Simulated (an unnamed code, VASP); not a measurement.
## One calculation of Na, two programs

INCAR

```
ALGO     = Normal         # electronic algorithm
EDIFF    = 1E-6           # SCF threshold, eV
ENCUT    = 520            # plane-wave cutoff, eV
GGA      = RP             # functional
ISIF     = 2              # what is computed and relaxed
ISMEAR   = -1             # smearing method
LASPH    = T              # aspherical terms in the spheres
LCHARG   = F              # write CHGCAR
LREAL    = F              # projectors in reciprocal space
LWAVE    = F              # write WAVECAR
NBANDS   = 14             # bands
NELM     = 100            # most SCF steps
PREC     = Accurate       # precision mode
SIGMA    = 0.1            # smearing width, eV
```

File KPOINTS:

```
k-points
0
Gamma
  11 11 6
```

File POSCAR:

```
Na
1.0
    3.9713243042      0.0000000000      0.0000000000
   -1.9856621521      3.4392677341      0.0000000000
    0.0000000000      0.0000000000      6.4855141060
Na
2
Direct
    0.3333333333      0.6666666667      0.2500000000
    0.6666666667      0.3333333333      0.7500000000
```

Input for the unnamed code:

```yaml
crystal:
  lattice:
    - [3.9713243042, 0.0, 0.0]
    - [-1.9856621521, 3.4392677341, 0.0]
    - [0.0, 0.0, 6.485514106]
  atoms:
    - { symbol: Na, position: [0.3333333333, 0.6666666667, 0.25] }
    - { symbol: Na, position: [0.6666666667, 0.3333333333, 0.75] }
hamiltonian:
  xc: rpbe
  pseudopotentials:
    kind: paw
    paw:
      Na: "pseudopotentials/Na.paw"
basis:
  ecutwfc: 420
  fft_grid_basis: typed
kpoints:
  mp_grid: { grid: [11, 11, 6], shift: [0, 0, 0] }
magnetization:
  spin_polarized: false
scf:
  occupations: { method: fermi_dirac, width: 0.1 }
  lower_state_search: "off"
output:
  stress: true
  write_density: true
  write_potential: true
  elf: true
  volumetric_format: npy
```

Alike in both runs: task single point; functional RPBE; k mesh 11 × 11 × 6; occupations fermi-dirac, width 0.1 eV; no spin polarisation.

```csv
,VASP,unnamed code
version,VASP 6.6.1,unnamed code
potentials or method,"VASP PAW PBE potentials, release 64 (Na_pv)","plane waves (420 eV) with PAW, scalar-relativistic"
plane-wave cutoff (eV),520,420
valence electrons in the cell,14,18
```

The unnamed code gave:

| Property | Result |
| --- | --- |
| pressure (GPa) | -0.6 |
| traceless stress, the component that is largest in VASP (GPa) | 0.06 |

**Question.** Estimate VASP's values.

**Answer.** Pressure (GPa): -0.6; traceless stress, the component that is largest in VASP (GPa): 0.07.

VASP's potentials were made for PBE, not for RPBE. The functional is the same, so the differences come from potentials, cutoffs and numerics. VASP's potentials hold 14 valence electrons a cell and the unnamed code's 18, so a difference there can come from the potentials and not from the codes.

How long it took:

|  | unnamed code | VASP |
| --- | --- | --- |
| wall time | 1.9 s | not given |
| run on | 2 threads | 1 core |
| processor | Arm Neoverse V2 | Intel Xeon 6975P-C (Granite Rapids) |
| launch command | not recorded | `mpirun -np 1 vasp_std > vasp.out` |

Each time is that of a single run on a shared host, so it is rough. A run may also have computed things that aren't shown. The unnamed code was a development build. These times show the scale of the cost.
